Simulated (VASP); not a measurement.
# Te2Mo in VASP: notebook

Runs on Te2Mo. Level: PBE+D3(BJ). Tasks: single point.

All numbers are computed with VASP 6.6.1; they aren't measurements. Logs are shortened: lines on timing, memory, paths and dates and some standing lists are left out, and cuts for length are marked.

### Step 1. The cell of the first run

The cell holds a slab with vacuum, 3 atoms: a = 3.575 Å, b = 3.575 Å, c = 32.000 Å, α = 90.00°, β = 90.00°, γ = 120.00°.

### Step 2. Single point, PBE+D3(BJ)

INCAR reads:

```
SYSTEM = Te2Mo
  PREC = Accurate
  ENCUT = 400
  EDIFF = 1E-6
  ISMEAR = 0
  SIGMA = 0.02
  LREAL = .False.
  LASPH = .True.
  NELM = 120
  ALGO = Normal
  ISIF = 2
  LWAVE = .False.
  LCHARG = .False.
  LDIPOL = .True.
  IDIPOL = 3
  DIPOL = 0.5 0.5 0.500
  GGA = PE
  IVDW = 12
  NBANDS = 20
  GGA_COMPAT = .False.
  NELMDL = -8
```

KPOINTS reads:

```
Automatic mesh
0
Gamma
  9 9 1
  0 0 0
```

POSCAR reads:

```
Te2Mo
1.0
    3.5750000000      0.0000000000      0.0000000000
   -1.7875000000      3.0960408185      0.0000000000
    0.0000000000      0.0000000000     32.0000000000
Mo Te
1 2
Direct
    0.0000000000      0.0000000000      0.5000000000
    0.3333333333      0.6666666667      0.5612031250
    0.3333333333      0.6666666667      0.4387968750
```

Potentials or basis: VASP PAW PBE potentials, release 64 (Mo_sv, Te).

Run with:

```console
> cat potpaw_PBE.64/Mo_sv/POTCAR potpaw_PBE.64/Te/POTCAR > POTCAR
> mpirun -np 1 vasp_std > vasp.out
```

OUTCAR:

```text
SYSTEM = Te2Mo
   PREC = Accurate
   ENCUT = 400
   EDIFF = 1E-6
   ISMEAR = 0
   LREAL = .False.
   LASPH = .True.
   NELM = 120
   ISIF = 2
   GGA = PE
   IVDW = 12
   NELMDL = -8
 IVDW          = 12

 ion  position               nearest neighbor table
   1  0.000  0.000  0.500-   2 2.85   3 2.85   2 2.85   3 2.85   2 2.85   3 2.85
   2  0.333  0.667  0.561-   1 2.85   1 2.85   1 2.85
   3  0.333  0.667  0.439-   1 2.85   1 2.85   1 2.85

  LATTYP: Found a hexagonal cell.
 ALAT       =     3.5750000000
 C/A-ratio  =     8.9510489510

  Lattice vectors:

 A1 = (   3.5750000000,   0.0000000000,   0.0000000000)
 A2 = (  -1.7875000000,   3.0960408185,   0.0000000000)
 A3 = (   0.0000000000,   0.0000000000,  32.0000000000)

Analysis of symmetry for initial positions (statically):
=====================================================================
 Subroutine PRICEL returns:
 Original cell was already a primitive cell.

 Routine SETGRP: Setting up the symmetry group for a
 hexagonal supercell.

 Subroutine GETGRP returns: Found 12 space group operations
 (whereof 12 operations were pure point group operations)
 out of a pool of 24 trial point group operations.

The static configuration has the point symmetry D_3h.

Analysis of symmetry for dynamics (positions and initial velocities):
=====================================================================
 Subroutine PRICEL returns:
 Original cell was already a primitive cell.

 Routine SETGRP: Setting up the symmetry group for a
 hexagonal supercell.

 Subroutine GETGRP returns: Found 12 space group operations
 (whereof 12 operations were pure point group operations)
 out of a pool of 24 trial point group operations.

The dynamic configuration has the point symmetry D_3h.

 Subroutine INISYM returns: Found 12 space group operations
 (whereof 12 operations are pure point group operations),
 and found     1 'primitive' translations

----------------------------------------------------------------------------------------

                                     Primitive cell

  volume of cell :     354.1871

  direct lattice vectors                    reciprocal lattice vectors
     3.575000000  0.000000000  0.000000000     0.279720280  0.161496579  0.000000000
    -1.787500000  3.096040819  0.000000000     0.000000000  0.322993158  0.000000000
     0.000000000  0.000000000 32.000000000     0.000000000  0.000000000  0.031250000

  length of vectors
     3.575000000  3.575000000 32.000000000     0.322993158  0.322993158  0.031250000

  position of ions in fractional coordinates (direct lattice)
     0.000000000  0.000000000  0.500000000
     0.333333333  0.666666667  0.561203125
     0.333333333  0.666666667  0.438796875

  ion indices of the primitive-cell ions
   primitive index   ion index
                 1           1
                 2           2
                 3           3

----------------------------------------------------------------------------------------

 KPOINTS: Automatic mesh

Automatic generation of k-mesh.
 Grid dimensions read from file:
 generate k-points for:    9    9    1

 Generating k-lattice:

  Cartesian coordinates                     Fractional coordinates (reciprocal lattice)
     0.031080031  0.017944064  0.000000000     0.111111111  0.000000000  0.000000000
     0.000000000  0.035888129  0.000000000     0.000000000  0.111111111  0.000000000
     0.000000000  0.000000000  0.031250000     0.000000000  0.000000000  1.000000000

  Length of vectors
     0.035888129  0.035888129  0.031250000

  Shift w.r.t. Gamma in fractional coordinates (k-lattice)
     0.000000000  0.000000000  0.000000000

 Subroutine IBZKPT returns following result:
 ===========================================

 Found     12 irreducible k-points:

 Following reciprocal coordinates:
            Coordinates               Weight
  0.000000  0.000000  0.000000      1.000000
  0.111111  0.000000  0.000000      6.000000
  0.222222  0.000000  0.000000      6.000000
  0.333333  0.000000  0.000000      6.000000
  0.444444  0.000000  0.000000      6.000000
  0.111111  0.111111  0.000000      6.000000
  0.222222  0.111111  0.000000     12.000000
  0.333333  0.111111  0.000000     12.000000
  0.444444  0.111111  0.000000      6.000000
  0.222222  0.222222  0.000000      6.000000
  0.333333  0.222222  0.000000     12.000000
  0.333333  0.333333  0.000000      2.000000
   k-points           NKPTS =     12   k-points in BZ     NKDIM =     12   number of bands    NBANDS=     20
   number of dos      NEDOS =    301   number of ions     NIONS =      3
   total plane-waves  NPLWV = 120960
   dimension x,y,z NGX =    24 NGY =   24 NGZ =  210
   dimension x,y,z NGXF=    48 NGYF=   48 NGZF=  420
   ions per type =               1   2
   NGX,Y,Z   is equivalent  to a cutoff of  11.16, 11.16, 10.91 a.u.
   NGXF,Y,Z  is equivalent  to a cutoff of  22.32, 22.32, 21.82 a.u.
 SYSTEM =  Te2Mo
   PREC   = accura    normal or accurate (medium, high low for compatibility)
   ISTART =      0    job   : 0-new  1-cont  2-samecut
   ICHARG =      2    charge: 1-file 2-atom 10-const
   ISPIN  =      1    spin polarized calculation?
   LNONCOLLINEAR =      F non collinear calculations
   LSORBIT =      F    spin-orbit coupling
   LASPH  =      T    aspherical Exc in radial PAW
   ENCUT  =  400.0 eV  29.40 Ry    5.42 a.u.   5.83  5.83 52.18*2*pi/ulx,y,z
   NELM   =    120;   NELMIN=  2; NELMDL= -8     # of ELM steps
   EDIFF  = 0.1E-05   stopping-criterion for ELM
   LREAL  =      F    real-space projection
   EDIFFG = 0.1E-04   stopping-criterion for IOM
   NSW    =      0    number of steps for IOM
   IBRION =     -1    ionic relax: 0-MD 1-quasi-New 2-CG
   NFREE  =      0    steps in history (QN), initial steepest desc. (CG)
   ISIF   =      2    stress and relaxation
   ISYM   =      2    0-nonsym 1-usesym 2-fastsym
   POTIM  = 0.5000    time-step for ionic-motion
   TEBEG  =    0.0;   TEEND  =   0.0 temperature during run
   PSTRESS=    0.0 pullay stress
   NELECT =      26.0000    total number of electrons
   NUPDOWN=      -1.0000    fix difference up-down
   EMIN   =  10.00;   EMAX   =-10.00  energy-range for DOS
   EFERMI =   0.00;   METHOD = LEGACY
   ISMEAR =     0;   SIGMA  =   0.02  broadening in eV -4-tet -1-fermi 0-gaus
   EFERMI_NEDOS =   21; number of points for ismear=-14 and -15
   IALGO  =     38    algorithm
   IMIX   =      4    mixing-type and parameters
     AMIX     =   0.40;   BMIX     =  1.00
     AMIX_MAG =   1.60;   BMIX_MAG =  1.00
  volume/ion in A,a.u.               =     118.06       796.72
  Fermi-wavevector in a.u.,A,eV,Ry     =   0.685470  1.295350  6.392955  0.469869
  Thomas-Fermi vector in A             =   1.765420
   LORBIT       =      0    0 simple, 1 ext, 2 COOP (PROOUT), +10 PAW based schemes
   GGA     = PE    functional components
   LHFCALC =     F    Hartree Fock is set to
   AEXX    =    0.0000 exact exchange contribution
   IVDW    =    12    specifies the selected vdW correction
   LEPSILON=     F    determine dielectric tensor
   LRPA    =     F    only Hartree local field effects (RPA)
 non-spin polarized calculation
 Gauss-broadening in eV      SIGMA  =   0.02
  energy-cutoff  :      400.00
  volume of cell :      354.19
 maximum number of plane-waves:      6462
 NGX is ok and might be reduce to    24
   NGX = 11   NGY = 11   NGZ =105

 dipolmoment           0.000000      0.000000      0.000000 electrons x Angstroem

 number of electron      25.9999998 magnetization

 dipolmoment           0.000000      0.000000     -0.000000 electrons x Angstroem

 Free energy of the ion-electron system (eV)
  ---------------------------------------------------
  ext. energy  EPLUGINS =         0.00000000
  ---------------------------------------------------
  free energy    TOTEN  =       -17.73697333 eV

  energy without entropy =      -17.73697333  energy(sigma->0) =      -17.73697333

 E-fermi :  -1.8338     XC(G=0):  -2.6854

 val. band max:       -1.9651606996   @ k =   0.3333   0.3333   0.0000
 cond. band min:      -1.0045583240   @ k =   0.2222   0.1111   0.0000
 fundamental gap:      0.9606023756
 Fermi energy:        -1.8337591246

 k-point     1 :       0.0000    0.0000    0.0000
  band No.  band energies     occupation
      1     -62.8515      2.00000
      2     -36.9774      2.00000
      3     -36.8402      2.00000
      4     -36.8402      2.00000
      5     -14.2382      2.00000
      6     -13.6212      2.00000
[... 12 lines left out ...]
     19       2.2653      0.00000
     20       2.7256      0.00000

 k-point     2 :       0.1111    0.0000    0.0000
  band No.  band energies     occupation
      1     -62.8507      2.00000
      2     -36.9752      2.00000
      3     -36.8516      2.00000
      4     -36.8429      2.00000
      5     -14.0804      2.00000
      6     -13.4989      2.00000
[... 12 lines left out ...]
     19       2.4698      0.00000
     20       2.9252      0.00000

 k-point     3 :       0.2222    0.0000    0.0000
  band No.  band energies     occupation
      1     -62.8486      2.00000
      2     -36.9697      2.00000
      3     -36.8803      2.00000
      4     -36.8499      2.00000
      5     -13.6343      2.00000
      6     -13.1552      2.00000
[... 12 lines left out ...]
     19       3.0440      0.00000
     20       3.4961      0.00000

 k-point     4 :       0.3333    0.0000    0.0000
  band No.  band energies     occupation
      1     -62.8463      2.00000
      2     -36.9634      2.00000
      3     -36.9128      2.00000
      4     -36.8578      2.00000
      5     -13.0052      2.00000
      6     -12.6801      2.00000
[... 153 lines left out ...]
 k-point    11 :       0.3333    0.2222    0.0000
  band No.  band energies     occupation
      1     -62.8441      2.00000
      2     -36.9576      2.00000
      3     -36.9222      2.00000
      4     -36.8861      2.00000
      5     -12.2502      2.00000
      6     -12.1193      2.00000
[... 12 lines left out ...]
     19       3.9603      0.00000
     20       4.6177      0.00000

 k-point    12 :       0.3333    0.3333    0.0000
  band No.  band energies     occupation
      1     -62.8437      2.00000
      2     -36.9565      2.00000
      3     -36.9119      2.00000
      4     -36.9036      2.00000
      5     -12.0927      2.00000
      6     -12.0007      2.00000
[... 12 lines left out ...]
     19       2.9107      0.00000
     20       4.9021      0.00000

------------------------ aborting loop because EDIFF is reached ----------------------------------------

 vacuum level on the upper side and lower side of the slab       (xc-potential included)        -0.008        -0.008

 Edisp (eV)   -1.11659

 E8    (eV) :    -0.5425

  FORCE on cell =-STRESS in cart. coord.  units (eV):
  Direction    XX          YY          ZZ          XY          YZ          ZX
  --------------------------------------------------------------------------------------
  -------------------------------------------------------------------------------------
  Total      -3.77715    -3.77715    -7.19197     0.00000    -0.00000     0.00000
  in kB     -17.08608   -17.08608   -32.53310     0.00000    -0.00000     0.00000
  external pressure =      -22.24 kB  Pullay stress =        0.00 kB

 VOLUME and BASIS-vectors are now :
 -----------------------------------------------------------------------------
  energy-cutoff  :      400.00
  volume of cell :      354.19
      direct lattice vectors                 reciprocal lattice vectors
     3.575000000  0.000000000  0.000000000     0.279720280  0.161496579  0.000000000
    -1.787500000  3.096040819  0.000000000     0.000000000  0.322993158  0.000000000
     0.000000000  0.000000000 32.000000000     0.000000000  0.000000000  0.031250000

 POSITION                                       TOTAL-FORCE (eV/Angst)
 -----------------------------------------------------------------------------------
      0.00000      0.00000     16.00000         0.000000     -0.000000      0.000000
     -0.00000      2.06403     17.95850        -0.000000      0.000000     -1.807678
     -0.00000      2.06403     14.04150        -0.000000      0.000000      1.807678
 -----------------------------------------------------------------------------------
    total drift:                                0.000000     -0.000000     -0.000000

  FREE ENERGIE OF THE ION-ELECTRON SYSTEM (eV)
  ---------------------------------------------------
  free  energy   TOTEN  =       -18.8535672733 eV

  energy  without entropy=      -18.8535672733  energy(sigma->0) =      -18.85356727

 vacuum level on the upper side and lower side of the slab         2.694         2.694
```

Run time: 3.9 min. Hardware: 1 thread of Intel Xeon 8259CL, shared host; peak memory 0.35 GiB.

Results:

| Property | Result |
| --- | --- |
| Free energy | -18.8536 eV |
| Largest force | 1.808 eV/Å |
| Band gap on the k mesh | 0.96 eV (least direct gap 1.15 eV) |
| Dispersion energy per atom | -0.372 eV |

Forces in eV/Å, atoms in the order of the input:
```
Mo   0.000  0.000  0.000
Te   0.000  0.000 -1.808
Te   0.000  0.000  1.808
```

Levels at points of the mesh, in eV from the valence-band top:
| k point | band 9 | band 10 | band 11 | band 12 | band 13 | band 14 | band 15 | band 16 | band 17 | band 18 |
| --- | --- | --- | --- | --- | --- | --- | --- | --- | --- | --- |
| (0.00, 0.00, 0.00) | -1.22 | -1.22 | -0.73 | -0.61 | -0.61 | 2.77 | 2.77 | 2.89 | 2.89 | 3.85 |

Caveat: spin-orbit coupling is left out, which moves the levels of the heavy elements.

### Step 3. Single point, PBE+D3(BJ)

INCAR reads:

```
ALGO = Normal
DIPOL = 0.5 0.5 0.500
EDIFF = 1E-6
ENCUT = 400
GGA = PE
GGA_COMPAT = F
IDIPOL = 3
ISIF = 2
ISMEAR = 0
IVDW = 12
LASPH = T
LCHARG = T
LDIPOL = T
LELF = T
LREAL = F
LVACPOTAV = T
LVHAR = T
LWAVE = F
NBANDS = 20
NELM = 120
NELMDL = -8
PREC = Accurate
SIGMA = 0.02
```

KPOINTS reads:

```
k-points
0
Gamma
  9 9 1
```

POSCAR reads:

```
Te2Mo
1.0
    3.5750000000      0.0000000000      0.0000000000
   -1.7875000000      3.0960408185      0.0000000000
    0.0000000000      0.0000000000     32.0000000000
Mo Te
1 2
Direct
    0.0000000000      0.0000000000      0.5000000000
    0.3333333333      0.6666666667      0.5538125000
    0.3333333333      0.6666666667      0.4461875000
```

Potentials or basis: VASP PAW PBE potentials, release 64 (Mo_sv, Te).

Run with:

```console
> cat potpaw_PBE.64/Mo_sv/POTCAR potpaw_PBE.64/Te/POTCAR > POTCAR
> mpirun -np 1 vasp_std > vasp.out
```

OUTCAR:

```text
EDIFF = 1E-6
   ENCUT = 400
   GGA = PE
   ISIF = 2
   ISMEAR = 0
   IVDW = 12
   LASPH = T
   LREAL = F
   NELM = 120
   NELMDL = -8
   PREC = Accurate
 IVDW          = 12

 ion  position               nearest neighbor table
   1  0.000  0.000  0.500-   2 2.69   3 2.69   2 2.69   3 2.69   2 2.69   3 2.69
   2  0.333  0.667  0.554-   1 2.69   1 2.69   1 2.69   3 3.44
   3  0.333  0.667  0.446-   1 2.69   1 2.69   1 2.69   2 3.44

  LATTYP: Found a hexagonal cell.
 ALAT       =     3.5750000000
 C/A-ratio  =     8.9510489510

  Lattice vectors:

 A1 = (   3.5750000000,   0.0000000000,   0.0000000000)
 A2 = (  -1.7875000000,   3.0960408185,   0.0000000000)
 A3 = (   0.0000000000,   0.0000000000,  32.0000000000)

Analysis of symmetry for initial positions (statically):
=====================================================================
 Subroutine PRICEL returns:
 Original cell was already a primitive cell.

 Routine SETGRP: Setting up the symmetry group for a
 hexagonal supercell.

 Subroutine GETGRP returns: Found 12 space group operations
 (whereof 12 operations were pure point group operations)
 out of a pool of 24 trial point group operations.

The static configuration has the point symmetry D_3h.

Analysis of symmetry for dynamics (positions and initial velocities):
=====================================================================
 Subroutine PRICEL returns:
 Original cell was already a primitive cell.

 Routine SETGRP: Setting up the symmetry group for a
 hexagonal supercell.

 Subroutine GETGRP returns: Found 12 space group operations
 (whereof 12 operations were pure point group operations)
 out of a pool of 24 trial point group operations.

The dynamic configuration has the point symmetry D_3h.

 Subroutine INISYM returns: Found 12 space group operations
 (whereof 12 operations are pure point group operations),
 and found     1 'primitive' translations

----------------------------------------------------------------------------------------
[... 107 lines left out ...]
   GGA     = PE    functional components
   LHFCALC =     F    Hartree Fock is set to
   AEXX    =    0.0000 exact exchange contribution
   IVDW    =    12    specifies the selected vdW correction
   LEPSILON=     F    determine dielectric tensor
   LRPA    =     F    only Hartree local field effects (RPA)
 non-spin polarized calculation
 Gauss-broadening in eV      SIGMA  =   0.02
  energy-cutoff  :      400.00
  volume of cell :      354.19
 maximum number of plane-waves:      6462
 NGX is ok and might be reduce to    24
   NGX = 11   NGY = 11   NGZ =105

 dipolmoment           0.000000      0.000000      0.000000 electrons x Angstroem

 number of electron      25.9999997 magnetization

 dipolmoment           0.000000      0.000000     -0.000000 electrons x Angstroem

 Free energy of the ion-electron system (eV)
  ---------------------------------------------------
  ext. energy  EPLUGINS =         0.00000000
  ---------------------------------------------------
  free energy    TOTEN  =       -17.92969590 eV

  energy without entropy =      -17.92969590  energy(sigma->0) =      -17.92969590

 E-fermi :  -2.0492     XC(G=0):  -2.5857

 val. band max:       -2.3496262722   @ k =   0.3333   0.3333   0.0000
 cond. band min:      -1.4085086419   @ k =   0.3333   0.3333   0.0000
 fundamental gap:      0.9411176303
 Fermi energy:        -2.0491926308

 k-point     1 :       0.0000    0.0000    0.0000
  band No.  band energies     occupation
      1     -62.9060      2.00000
      2     -37.0518      2.00000
      3     -36.9955      2.00000
      4     -36.9955      2.00000
      5     -14.9208      2.00000
      6     -13.7387      2.00000
[... 265 lines left out ...]
     19       3.1580      0.00000
     20       5.2586      0.00000

------------------------ aborting loop because EDIFF is reached ----------------------------------------

 vacuum level on the upper side and lower side of the slab       (xc-potential included)        -0.155        -0.155

 Edisp (eV)   -1.17937

 E8    (eV) :    -0.5756

  FORCE on cell =-STRESS in cart. coord.  units (eV):
  Direction    XX          YY          ZZ          XY          YZ          ZX
  --------------------------------------------------------------------------------------
  -------------------------------------------------------------------------------------
  Total      -0.16120    -0.16120     3.49779    -0.00000    -0.00000     0.00000
  in kB      -0.72920    -0.72920    15.82237    -0.00000    -0.00000     0.00000
  external pressure =        4.79 kB  Pullay stress =        0.00 kB

 VOLUME and BASIS-vectors are now :
 -----------------------------------------------------------------------------
  energy-cutoff  :      400.00
  volume of cell :      354.19
      direct lattice vectors                 reciprocal lattice vectors
     3.575000000  0.000000000  0.000000000     0.279720280  0.161496579  0.000000000
    -1.787500000  3.096040819  0.000000000     0.000000000  0.322993158  0.000000000
     0.000000000  0.000000000 32.000000000     0.000000000  0.000000000  0.031250000

 POSITION                                       TOTAL-FORCE (eV/Angst)
 -----------------------------------------------------------------------------------
      0.00000      0.00000     16.00000        -0.000000     -0.000000      0.000000
     -0.00000      2.06403     17.72200         0.000000      0.000000      1.048902
     -0.00000      2.06403     14.27800         0.000000     -0.000000     -1.048902
 -----------------------------------------------------------------------------------
    total drift:                                0.000000     -0.000000     -0.000000

  FREE ENERGIE OF THE ION-ELECTRON SYSTEM (eV)
  ---------------------------------------------------
  free  energy   TOTEN  =       -19.1090636236 eV

  energy  without entropy=      -19.1090636236  energy(sigma->0) =      -19.10906362

 vacuum level on the upper side and lower side of the slab         2.744         2.744
```

Wall time 3.8 min (1 thread of Intel Xeon 8259CL, shared host); peak memory 0.35 GiB.

Results:

```yaml
Free_energy: -19.1091 eV
Largest_force: 1.049 eV/Å
Band_gap_on_the_k_mesh: 0.94 eV
Dispersion_energy_per_atom: -0.393 eV
Ionisation_potential_of_the_upper_face: 5.09 eV
```

Forces on the atoms (eV/Å):
```
Mo   0.000  0.000  0.000
Te   0.000  0.000  1.049
Te   0.000  0.000 -1.049
```

Caveat: spin-orbit coupling is left out, which moves the levels of the heavy elements.
